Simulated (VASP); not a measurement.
# CdInS2 (P-3m1) in VASP: further runs

Runs on CdInS2. Level: PBE. Tasks: single point.

Everything below comes from runs of VASP 6.6.1. Logs are shortened: lines on timing, memory, paths and dates and some standing lists are left out, and cuts for length are marked.

## Step 1: The cell of the first run

It takes space group P-3m1 (No. 164, trigonal). The conventional cell has a = 3.684 Å, b = 3.684 Å, c = 6.629 Å, α = 90.00°, β = 90.00°, γ = 120.00°. Within 3.5 Å of Cd (site symmetry -3m) lie 6 S at 2.68 Å and 2 In at 3.31 Å. In (site symmetry -3m) has 6 S at 2.72 Å and 2 Cd at 3.31 Å and 6 In at 3.68 Å within 3.7 Å. S (site symmetry 3m) has 3 Cd at 2.68 Å and 3 In at 2.72 Å within 3.5 Å.

## Step 2: Single point, PBE

INCAR reads:

```
ALGO = Normal
EDIFF = 1E-7
ENCUT = 520
GGA = PE
ISIF = 2
ISMEAR = -1
LASPH = T
LCHARG = F
LREAL = F
LWAVE = F
NBANDS = 26
NELM = 60
PREC = Accurate
SIGMA = 0.15
```

KPOINTS reads:

```
k-points
0
Gamma
  6 6 3
```

POSCAR reads:

```
CdInS2
1.0
    3.6839926599      0.0000000000      0.0000000000
   -1.8419963300      3.1904312309      0.0000000000
    0.0000000000      0.0000000000      6.6294441472
Cd In S
1 1 2
Direct
    0.0000000000      0.0000000000      0.0000000000
    0.0000000000      0.0000000000      0.5000000000
    0.6666666667      0.3333333333      0.7551963097
    0.3333333333      0.6666666667      0.2448036903
```

Potentials or basis: VASP PAW PBE potentials, release 64 (Cd, In_d, S).

Started as:

```sh
$ cat potpaw_PBE.64/Cd/POTCAR potpaw_PBE.64/In_d/POTCAR potpaw_PBE.64/S/POTCAR > POTCAR
$ mpirun -np 1 vasp_std > vasp.out
```

OUTCAR:

```text
EDIFF = 1E-7
   ENCUT = 520
   GGA = PE
   ISIF = 2
   ISMEAR = -1
   LASPH = T
   LREAL = F
   NELM = 60
   PREC = Accurate

 ion  position               nearest neighbor table
   1  0.000  0.000  0.000-   3 2.68   4 2.68   3 2.68   4 2.68   3 2.68   4 2.68   2 3.31   2 3.31

   2  0.000  0.000  0.500-   3 2.72   4 2.72   3 2.72   4 2.72   3 2.72   4 2.72   1 3.31   1 3.31

   3  0.667  0.333  0.755-   1 2.68   1 2.68   1 2.68   2 2.72   2 2.72   2 2.72
   4  0.333  0.667  0.245-   1 2.68   1 2.68   1 2.68   2 2.72   2 2.72   2 2.72

  LATTYP: Found a hexagonal cell.
 ALAT       =     3.6839926599
 C/A-ratio  =     1.7995269696

  Lattice vectors:

 A1 = (   3.6839926599,   0.0000000000,   0.0000000000)
 A2 = (  -1.8419963300,   3.1904312309,   0.0000000000)
 A3 = (   0.0000000000,   0.0000000000,   6.6294441472)

Analysis of symmetry for initial positions (statically):
=====================================================================
 Subroutine PRICEL returns:
 Original cell was already a primitive cell.

 Routine SETGRP: Setting up the symmetry group for a
 hexagonal supercell.

 Subroutine GETGRP returns: Found 12 space group operations
 (whereof 12 operations were pure point group operations)
 out of a pool of 24 trial point group operations.

The static configuration has the point symmetry D_3d.

Analysis of symmetry for dynamics (positions and initial velocities):
=====================================================================
 Subroutine PRICEL returns:
 Original cell was already a primitive cell.

 Routine SETGRP: Setting up the symmetry group for a
 hexagonal supercell.

 Subroutine GETGRP returns: Found 12 space group operations
 (whereof 12 operations were pure point group operations)
 out of a pool of 24 trial point group operations.

The dynamic configuration has the point symmetry D_3d.

 Subroutine INISYM returns: Found 12 space group operations
 (whereof 12 operations are pure point group operations),
 and found     1 'primitive' translations

----------------------------------------------------------------------------------------

                                     Primitive cell

  volume of cell :      77.9193

  direct lattice vectors                    reciprocal lattice vectors
[... 77 lines left out ...]
   ISPIN  =      1    spin polarized calculation?
   LNONCOLLINEAR =      F non collinear calculations
   LSORBIT =      F    spin-orbit coupling
   LASPH  =      T    aspherical Exc in radial PAW
   ENCUT  =  520.0 eV  38.22 Ry    6.18 a.u.   6.85  6.85 12.33*2*pi/ulx,y,z
   NELM   =     60;   NELMIN=  2; NELMDL= -5     # of ELM steps
   EDIFF  = 0.1E-06   stopping-criterion for ELM
   LREAL  =      F    real-space projection
   EDIFFG = 0.1E-05   stopping-criterion for IOM
   NSW    =      0    number of steps for IOM
   IBRION =     -1    ionic relax: 0-MD 1-quasi-New 2-CG
   NFREE  =      0    steps in history (QN), initial steepest desc. (CG)
   ISIF   =      2    stress and relaxation
   ISYM   =      2    0-nonsym 1-usesym 2-fastsym
   POTIM  = 0.5000    time-step for ionic-motion
   TEBEG  =    0.0;   TEEND  =   0.0 temperature during run
   PSTRESS=    0.0 pullay stress
   NELECT =      37.0000    total number of electrons
   NUPDOWN=      -1.0000    fix difference up-down
   EMIN   =  10.00;   EMAX   =-10.00  energy-range for DOS
   EFERMI =   0.00;   METHOD = LEGACY
   ISMEAR =    -1;   SIGMA  =   0.15  broadening in eV -4-tet -1-fermi 0-gaus
   EFERMI_NEDOS =   21; number of points for ismear=-14 and -15
   IALGO  =     38    algorithm
   IMIX   =      4    mixing-type and parameters
     AMIX     =   0.40;   BMIX     =  1.00
     AMIX_MAG =   1.60;   BMIX_MAG =  1.00
  volume/ion in A,a.u.               =      19.48       131.46
  Fermi-wavevector in a.u.,A,eV,Ry     =   1.277204  2.413566 22.194509  1.631250
  Thomas-Fermi vector in A             =   2.409817
   LORBIT       =      0    0 simple, 1 ext, 2 COOP (PROOUT), +10 PAW based schemes
   GGA     = PE    functional components
   LHFCALC =     F    Hartree Fock is set to
   AEXX    =    0.0000 exact exchange contribution
   IVDW    =     0    specifies the selected vdW correction
   LEPSILON=     F    determine dielectric tensor
   LRPA    =     F    only Hartree local field effects (RPA)
 non-spin polarized calculation
  energy-cutoff  :      520.00
  volume of cell :       77.92
 maximum number of plane-waves:      2109
   NGX = 13   NGY = 13   NGZ = 25

 number of electron      36.9999993 magnetization

 Free energy of the ion-electron system (eV)
  ---------------------------------------------------
  ext. energy  EPLUGINS =         0.00000000
  ---------------------------------------------------
  free energy    TOTEN  =       -12.82520212 eV

  energy without entropy =      -12.75069045  energy(sigma->0) =      -12.78794628

 E-fermi :   6.8398     XC(G=0): -10.6898

 val. band max:        6.7746760061   @ k =  -0.1667   0.5000   0.3333
 cond. band min:       6.8452838690   @ k =   0.5000   0.0000   0.0000
 fundamental gap:      0.0706078629
 Fermi energy:         6.8397678823

 k-point     1 :       0.0000    0.0000    0.0000
  band No.  band energies     occupation
      1      -8.2792      2.00000
      2      -8.1931      2.00000
      3      -8.1931      2.00000
      4      -8.0856      2.00000
      5      -8.0856      2.00000
      6      -8.0795      2.00000
[... 482 lines left out ...]
     25      13.6182      0.00000
     26      13.6182      0.00000

------------------------ aborting loop because EDIFF is reached ----------------------------------------

  FORCE on cell =-STRESS in cart. coord.  units (eV):
  Direction    XX          YY          ZZ          XY          YZ          ZX
  --------------------------------------------------------------------------------------
  -------------------------------------------------------------------------------------
  Total        4.9669305      4.9669305      5.0226289     -0.0000000     -0.0000000     -0.0000000
  in kB      102.1300179    102.1300179    103.2752883     -0.0000000     -0.0000000     -0.0000000
  external PRESSURE =     102.5117747 kB  Pullay stress =       0.0000000 kB

 VOLUME and BASIS-vectors are now :
 -----------------------------------------------------------------------------
  energy-cutoff  :      520.00
  volume of cell :       77.92
      direct lattice vectors                 reciprocal lattice vectors
     3.683992660  0.000000000  0.000000000     0.271444623  0.156718626  0.000000000
    -1.841996330  3.190431231  0.000000000     0.000000000  0.313437253  0.000000000
     0.000000000  0.000000000  6.629444147     0.000000000  0.000000000  0.150842209

 POSITION                                       TOTAL-FORCE (eV/Angst)
 -----------------------------------------------------------------------------------
      0.00000      0.00000      0.00000         0.000000      0.000000      0.000000
      0.00000      0.00000      3.31472         0.000000      0.000000      0.000000
      1.84200      1.06348      5.00653         0.000000     -0.000000     -0.043746
     -0.00000      2.12695      1.62291        -0.000000      0.000000      0.043746
 -----------------------------------------------------------------------------------
    total drift:                                0.000000     -0.000000      0.000000

  FREE ENERGIE OF THE ION-ELECTRON SYSTEM (eV)
  ---------------------------------------------------
  free  energy   TOTEN  =       -12.8252021217 eV

  energy  without entropy=      -12.7506904472  energy(sigma->0) =      -12.78794628
```

OSZICAR:

```text
N       E                     dE             d eps       ncg     rms          rms(c)
DAV:   1     0.325078231783E+03    0.32508E+03   -0.17661E+04   892   0.160E+03
DAV:   2     0.157198534207E+02   -0.30936E+03   -0.29826E+03   906   0.403E+02
DAV:   3    -0.126898008311E+02   -0.28410E+02   -0.27907E+02  1104   0.122E+02
DAV:   4    -0.136318752313E+02   -0.94207E+00   -0.93765E+00  1064   0.213E+01
DAV:   5    -0.136609824560E+02   -0.29107E-01   -0.29096E-01  1250   0.407E+00    0.120E+01
DAV:   6    -0.128452014115E+02    0.81578E+00   -0.14448E+00  1384   0.186E+01    0.890E+00
DAV:   7    -0.128306938790E+02    0.14508E-01   -0.68359E-01  1046   0.585E+00    0.315E+00
DAV:   8    -0.128254187326E+02    0.52751E-02   -0.87402E-02  1066   0.342E+00    0.724E-01
DAV:   9    -0.128250726896E+02    0.34604E-03   -0.80057E-03  1076   0.114E+00    0.148E-01
DAV:  10    -0.128251483751E+02   -0.75686E-04   -0.69170E-04  1004   0.181E-01    0.590E-02
DAV:  11    -0.128251902403E+02   -0.41865E-04   -0.93991E-05  1080   0.698E-02    0.481E-02
DAV:  12    -0.128252001838E+02   -0.99436E-05   -0.12269E-05  1024   0.298E-02    0.183E-02
DAV:  13    -0.128252020345E+02   -0.18506E-05   -0.22176E-06  1014   0.143E-02    0.795E-03
DAV:  14    -0.128252021217E+02   -0.87200E-07   -0.19960E-07   840   0.445E-03
   1 F= -.12825202E+02 E0= -.12787946E+02  d E =-.745117E-01
```

stdout:

```text
POSCAR found type information on POSCAR CdInS
 POSCAR found :  3 types and       4 ions
 scaLAPACK will be used
 LDA part: xc-table for (Slater+PW92), standard interpolation
 POSCAR, INCAR and KPOINTS ok, starting setup
 FFT: planning ... GRIDC
 FFT: planning ... GRID_SOFT
 FFT: planning ... GRID
 WAVECAR not read
 entering main loop
```

It took 22 s on 1 thread of AMD EPYC 9R45 (Zen 5), shared host; peak memory 0.17 GiB.

Results:

* Free energy: -12.8252 eV
* Pressure: 10.3 GPa
* Largest force: 0.044 eV/Å
* Band gap on the k mesh: zero (an odd number of electrons rules out a gap without spin polarisation)

Forces on the atoms (eV/Å):
```
Cd   0.000  0.000  0.000
In   0.000  0.000  0.000
S    0.000  0.000 -0.044
S    0.000  0.000  0.044
```

Caveat: the cell stands under pressure; spin-orbit coupling is left out, which moves the levels of the heavy elements; an odd number of electrons without spin polarisation forces a metal; a magnetic or distorted state may lie lower.

## Step 3: Single point, PBE

This run uses another cell than the first one, of 20.59 Å³/atom.

INCAR reads:

```
PREC     = Accurate       # precision mode
ENCUT    = 520            # plane-wave cutoff, eV
EDIFF    = 1E-6           # SCF threshold, eV
ISMEAR   = -1             # smearing method
SIGMA    = 0.15           # smearing width, eV
LREAL    = False          # projectors in reciprocal space
LASPH    = True           # aspherical terms in the spheres
NELM     = 100            # most SCF steps
ALGO     = Normal         # electronic algorithm
ISIF     = 2              # what is computed and relaxed
LWAVE    = False          # write WAVECAR
LCHARG   = False          # write CHGCAR
GGA      = PE             # functional
NBANDS   = 26             # bands
```

KPOINTS reads:

```
regular mesh
0
Gamma
  6 6 3
```

POSCAR reads:

```
CdInS2
1.0
    3.7665641635      0.0000000000      0.0000000000
   -1.8832820818      3.2619402506      0.0000000000
    0.0000000000      0.0000000000      6.7033879640
Cd In S
1 1 2
Direct
    0.0000000000      0.0000000000      0.0000000000
    0.0000000000      0.0000000000      0.5000000000
    0.6666666667      0.3333333333      0.7568404233
    0.3333333333      0.6666666667      0.2431595767
```

Potentials or basis: VASP PAW PBE potentials, release 64 (Cd, In_d, S).

Started as:

```sh
$ cat potpaw_PBE.64/Cd/POTCAR potpaw_PBE.64/In_d/POTCAR potpaw_PBE.64/S/POTCAR > POTCAR
$ mpirun -np 1 vasp_std > vasp.out
```

Wall time 21 s (1 thread of AMD EPYC 9R45 (Zen 5), shared host); peak memory 0.17 GiB.

Results (log left out):

```
Free energy            : -13.0363 eV
Pressure               : 5.2 GPa
Largest force          : 0.036 eV/Å
Band gap on the k mesh : zero (an odd number of electrons rules out a gap without spin polarisation)
```

Forces on the atoms (eV/Å):
```
Cd   0.000  0.000  0.000
In   0.000  0.000  0.000
S    0.000  0.000 -0.036
S    0.000  0.000  0.036
```

Stress tensor (GPa, compression positive):
```
5.18 0.00 0.00
0.00 5.18 0.00
0.00 0.00 5.26
```

Levels at points of the mesh, in eV from the Fermi level:
| k point | band 17 | band 18 | band 19 | band 20 | band 21 | band 22 |
| --- | --- | --- | --- | --- | --- | --- |
| (0.00, 0.00, 0.00) | -1.67 | -1.61 | -1.61 | 1.90 | 4.88 | 4.92 |
| (0.50, 0.00, 0.00) | -3.55 | -1.79 | 0.00 | 1.77 | 2.00 | 3.78 |

Caveat: the cell stands under pressure; spin-orbit coupling is left out, which moves the levels of the heavy elements; an odd number of electrons without spin polarisation forces a metal; a magnetic or distorted state may lie lower.

## Step 4: Single point, PBE

This run uses another cell than the first one, of 21.45 Å³/atom.

INCAR reads:

```
  ALGO = Normal
  EDIFF = 1E-6
  ENCUT = 520
  GGA = PE
  ISIF = 2
  ISMEAR = -1
  LASPH = True
  LCHARG = True
  LELF = True
  LREAL = False
  LVHAR = True
  LWAVE = False
  NBANDS = 26
  NELM = 60
  PREC = Accurate
  SIGMA = 0.15
```

KPOINTS reads:

```
k-points
0
Gamma
  6 6 3
```

POSCAR reads:

```
CdInS2
1.0
    3.8285903490      0.0000000000      0.0000000000
   -1.9142951745      3.3156565029      0.0000000000
    0.0000000000      0.0000000000      6.7577340432
Cd In S
1 1 2
Direct
    0.0000000000      0.0000000000      0.0000000000
    0.0000000000      0.0000000000      0.5000000000
    0.6666666667      0.3333333333      0.7579653588
    0.3333333333      0.6666666667      0.2420346412
```

Potentials or basis: VASP PAW PBE potentials, release 64 (Cd, In_d, S).

Started as:

```sh
$ cat potpaw_PBE.64/Cd/POTCAR potpaw_PBE.64/In_d/POTCAR potpaw_PBE.64/S/POTCAR > POTCAR
$ mpirun -np 1 vasp_std > vasp.out
```

OUTCAR:

```text
EDIFF = 1E-6
   ENCUT = 520
   GGA = PE
   ISIF = 2
   ISMEAR = -1
   LASPH = True
   LREAL = False
   NELM = 60
   PREC = Accurate

 ion  position               nearest neighbor table
   1  0.000  0.000  0.000-   3 2.75   4 2.75   4 2.75   3 2.75   3 2.75   4 2.75   2 3.38   2 3.38

   2  0.000  0.000  0.500-   3 2.82   4 2.82   4 2.82   3 2.82   3 2.82   4 2.82   1 3.38   1 3.38

   3  0.667  0.333  0.758-   1 2.75   1 2.75   1 2.75   2 2.82   2 2.82   2 2.82
[... 684 lines left out ...]
  Direction    XX          YY          ZZ          XY          YZ          ZX
  --------------------------------------------------------------------------------------
  -------------------------------------------------------------------------------------
  Total        1.1457024      1.1457024      1.2041564      0.0000000      0.0000000      0.0000000
  in kB       21.3979842     21.3979842     22.4897152      0.0000000      0.0000000      0.0000000
  external PRESSURE =      21.7618946 kB  Pullay stress =       0.0000000 kB

 VOLUME and BASIS-vectors are now :
 -----------------------------------------------------------------------------
  energy-cutoff  :      520.00
  volume of cell :       85.78
      direct lattice vectors                 reciprocal lattice vectors
     3.828590349  0.000000000  0.000000000     0.261192739  0.150799698  0.000000000
    -1.914295175  3.315656503  0.000000000     0.000000000  0.301599396  0.000000000
     0.000000000  0.000000000  6.757734043     0.000000000  0.000000000  0.147978597

 POSITION                                       TOTAL-FORCE (eV/Angst)
 -----------------------------------------------------------------------------------
      0.00000      0.00000      0.00000         0.000000      0.000000      0.000000
      0.00000      0.00000      3.37887         0.000000      0.000000      0.000000
      1.91430      1.10522      5.12213         0.000000      0.000000     -0.026065
     -0.00000      2.21044      1.63561        -0.000000      0.000000      0.026065
 -----------------------------------------------------------------------------------
    total drift:                               -0.000000      0.000000      0.000000

  FREE ENERGIE OF THE ION-ELECTRON SYSTEM (eV)
  ---------------------------------------------------
  free  energy   TOTEN  =       -13.1142575508 eV

  energy  without entropy=      -13.0294173556  energy(sigma->0) =      -13.07183745
```

OSZICAR:

```text
N       E                     dE             d eps       ncg     rms          rms(c)
DAV:   1     0.317372562290E+03    0.31737E+03   -0.17691E+04   884   0.157E+03
DAV:   2     0.155453011258E+02   -0.30183E+03   -0.28977E+03   924   0.394E+02
DAV:   3    -0.129517673128E+02   -0.28497E+02   -0.27994E+02  1088   0.121E+02
DAV:   4    -0.139385354546E+02   -0.98677E+00   -0.98214E+00  1056   0.220E+01
DAV:   5    -0.139691535045E+02   -0.30618E-01   -0.30605E-01  1248   0.409E+00    0.992E+00
DAV:   6    -0.131288197990E+02    0.84033E+00   -0.15331E+00  1366   0.186E+01    0.765E+00
DAV:   7    -0.131172413467E+02    0.11578E-01   -0.57926E-01  1004   0.461E+00    0.313E+00
DAV:   8    -0.131146609194E+02    0.25804E-02   -0.59798E-02  1036   0.262E+00    0.548E-01
DAV:   9    -0.131141883398E+02    0.47258E-03   -0.84099E-03  1112   0.116E+00    0.170E-01
DAV:  10    -0.131141897865E+02   -0.14467E-05   -0.69785E-04  1018   0.243E-01    0.849E-02
DAV:  11    -0.131142517507E+02   -0.61964E-04   -0.20499E-04   988   0.108E-01    0.548E-02
DAV:  12    -0.131142566153E+02   -0.48646E-05   -0.15112E-05  1122   0.301E-02    0.236E-02
DAV:  13    -0.131142575508E+02   -0.93549E-06   -0.17760E-06   820   0.770E-03
   1 F= -.13114258E+02 E0= -.13071837E+02  d E =-.848402E-01
```

It took 22 s on 1 thread of AMD EPYC 9R45 (Zen 5), shared host; peak memory 0.17 GiB.

What came out:

```
Free energy            : -13.1143 eV
Pressure               : 2.2 GPa
Largest force          : 0.026 eV/Å
Band gap on the k mesh : zero (an odd number of electrons rules out a gap without spin polarisation)
```

Forces in eV/Å, atoms in the order of the input:
```
Cd   0.000  0.000  0.000
In   0.000  0.000  0.000
S    0.000  0.000 -0.026
S    0.000  0.000  0.026
```

Caveat: spin-orbit coupling is left out, which moves the levels of the heavy elements; an odd number of electrons without spin polarisation forces a metal; a magnetic or distorted state may lie lower.

## Step 5: The runs side by side

| cell | gap on the mesh (eV) | pressure (GPa) | largest force (eV/Å) |
| --- | --- | --- | --- |
| a = 3.684, b = 3.684, c = 6.629 Å, angles 90.0, 90.0, 120.0°, 4 atoms, atomic positions A | none | 10.3 | 0.04 |
| a = 3.767, b = 3.767, c = 6.703 Å, angles 90.0, 90.0, 120.0°, 4 atoms, atomic positions B | none | 5.2 | 0.04 |
| a = 3.829, b = 3.829, c = 6.758 Å, angles 90.0, 90.0, 120.0°, 4 atoms, atomic positions C | none | 2.2 | 0.03 |

Alike in all rows: task single point; level PBE; potentials or basis VASP PAW PBE potentials, release 64 (Cd, In_d, S); no spin polarisation; k mesh 6 × 6 × 3; cutoff (eV) 520; smearing fermi-dirac 0.15 eV.

Caveats: spin-orbit coupling is left out, which moves the levels of the heavy elements; an odd number of electrons without spin polarisation forces a metal; a magnetic or distorted state may lie lower; the cell stands under pressure (at least some runs).

Total energies depend on the potentials used, so only differences within one code and one set of settings carry meaning.

The gap in the log of VASP goes by the Fermi energy; the results here count the filled bands.